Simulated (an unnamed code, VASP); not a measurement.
## Hf27BCl3O54: VASP beside the unnamed code

```
Hf O Cl B
1.0
    10.77631    0.00000    0.00000
     5.38815    9.33256    0.00000
     0.00000    0.00000   22.83235
Hf O Cl B
27 54 3 1
Direct
  0.11111 0.11111 0.14161
  0.44444 0.11111 0.14161
  0.77778 0.11111 0.14161
  0.11111 0.44444 0.14161
  0.44444 0.44444 0.14161
  0.77778 0.44444 0.14161
  0.11111 0.77778 0.14161
  0.44444 0.77778 0.14161
  0.77778 0.77778 0.14161
  0.88537 0.22384 0.26767
  0.22255 0.22212 0.26684
  0.55721 0.22420 0.26808
  0.88976 0.55162 0.26777
  0.22617 0.55575 0.26913
  0.55287 0.55273 0.26957
  0.89001 0.88857 0.26808
  0.22255 0.88882 0.26646
  0.55429 0.88889 0.26780
  0.99478 0.00311 0.39483
  0.33806 0.99994 0.39344
  0.66488 0.00594 0.39223
  0.99927 0.33283 0.39402
  0.32713 0.32709 0.39470
  0.67328 0.32693 0.40194
  0.00142 0.66713 0.39453
  0.32186 0.68827 0.39765
  0.67477 0.67094 0.39745
  0.10712 0.11458 0.42748
  0.44446 0.10583 0.42713
  0.78187 0.09978 0.43013
  0.10868 0.44241 0.42723
  0.45794 0.37056 0.45118
  0.78340 0.45245 0.42436
  0.09659 0.78915 0.42701
  0.45139 0.78396 0.42495
  0.78145 0.77113 0.43183
  0.88889 0.22222 0.17372
  0.22222 0.22222 0.17372
  0.55556 0.22222 0.17372
  0.88889 0.55556 0.17372
  0.22222 0.55556 0.17372
  0.55556 0.55556 0.17372
  0.88889 0.88889 0.17372
  0.22222 0.88889 0.17372
  0.55556 0.88889 0.17372
  0.99948 0.00063 0.30150
  0.33511 0.99706 0.30091
  0.66392 0.00674 0.29761
  0.99785 0.33029 0.30176
  0.33128 0.33465 0.30007
  0.66861 0.33549 0.29730
  0.01534 0.66390 0.30195
  0.33155 0.67204 0.29878
  0.65593 0.65758 0.30591
  0.11168 0.11125 0.23535
  0.44207 0.11054 0.23558
  0.78042 0.10979 0.23506
  0.10841 0.44377 0.23612
  0.44308 0.44466 0.23531
  0.77985 0.44663 0.23492
  0.11013 0.78053 0.23452
  0.44534 0.77923 0.23455
  0.77866 0.77246 0.23935
  0.87928 0.22417 0.36443
  0.22265 0.22036 0.36141
  0.55776 0.22662 0.36181
  0.89096 0.56374 0.35910
  0.24267 0.54891 0.36960
  0.53042 0.53257 0.37286
  0.88044 0.88687 0.36039
  0.22087 0.89070 0.36347
  0.56518 0.88954 0.36030
  0.00000 0.00000 0.10949
  0.33333 0.00000 0.10949
  0.66667 0.00000 0.10949
  0.00000 0.33333 0.10949
  0.33333 0.33333 0.10949
  0.66667 0.33333 0.10949
  0.00000 0.66667 0.10949
  0.33333 0.66667 0.10949
  0.66667 0.66667 0.10949
  0.34897 0.62551 0.51082
  0.65744 0.36543 0.52092
  0.39607 0.34437 0.56610
  0.46202 0.41074 0.50818
```

Alike in both runs: task single point; functional revPBE; dispersion D3(BJ); k mesh 1 × 1 × 1; occupations gaussian, width 0.03 eV; no spin polarisation.

```csv
,VASP,unnamed code
version,VASP 6.6.1,unnamed code
potentials or method,"VASP PAW PBE potentials, release 64 (Hf_pv, O, Cl, B)","scalar-relativistic, plane waves, PAW"
plane-wave cutoff (eV),520,420
valence electrons in the cell,618,1050
```

VASP gave:

| Quantity | Value |
| --- | --- |
| rms of the force components (eV/Å) | 0.178 |

**Question.** Which values does the unnamed code return?

**Answer.** rms of the force components (eV/Å): 0.170.

VASP's potentials were made for PBE, not for revPBE. VASP's potentials hold 618 valence electrons a cell and the unnamed code's 1050, so a difference there can come from the potentials and not from the codes.

The k mesh is coarse, so the values compare programs but aren't converged. Spin-orbit coupling is off throughout.

Cost of the runs:

- unnamed code: 2.6 s of wall time on 1 NVIDIA H100 GPU, with 4 threads of an AMD EPYC 7R13 (Zen 3).

Each run was timed once on a host shared with other jobs, which can slow it. A time includes anything else that the run computed. The unnamed code was a development build.
